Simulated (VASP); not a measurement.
A run of VASP 6.6.1 is set up as follows.

File INCAR:

```
PREC = Accurate
ENCUT = 500
EDIFF = 1E-6
ISMEAR = 0
SIGMA = 0.02
LREAL = False
LASPH = True
NELM = 120
ALGO = Normal
ISIF = 2
LWAVE = False
LCHARG = True
GGA = PE
IVDW = 12
LELF = True
LVHAR = True
NBANDS = 20
GGA_COMPAT = False
```

KPOINTS

```
regular mesh
0
Gamma
  12 12 6
```

File POSCAR:

```
SnSe2
1.0
    3.8110000000      0.0000000000      0.0000000000
   -1.9055000000      3.3004228138      0.0000000000
    0.0000000000      0.0000000000      6.1360000000
Sn Se
1 2
Direct
    0.0000000000      0.0000000000      0.0000000000
    0.3333333333      0.6666666667      0.2615727288
    0.6666666667      0.3333333333      0.7384272712
```

Potentials or basis: VASP PAW PBE potentials, release 64 (Sn_d, Se).

Run with:

```sh
$ cat potpaw_PBE.64/Sn_d/POTCAR potpaw_PBE.64/Se/POTCAR > POTCAR
$ mpirun -np 1 vasp_std > vasp.out
```

Question: What does it give for the pressure?

Answer: 0.4 GPa.

Question: What does it give for the dispersion energy per atom?

Answer: -0.361 eV.

Question: What does it give for the band gap on the k mesh?

Answer: 0.49 eV (least direct gap 1.08 eV).

Stress tensor (GPa, compression positive):
```
 0.74  0.00  0.00
 0.00  0.74  0.00
 0.00  0.00 -0.27
```

Caveat: semilocal functionals underestimate gaps, and a narrow one can read as zero; spin-orbit coupling is left out, which moves the levels of the heavy elements. A k mesh can miss the band edges.

Cost: the PBE+D3(BJ) single point behind this (3 atoms in its input) took 90 s of wall time on one MPI rank of Intel Xeon (Emerald Rapids). The host was shared, so the time is rough.
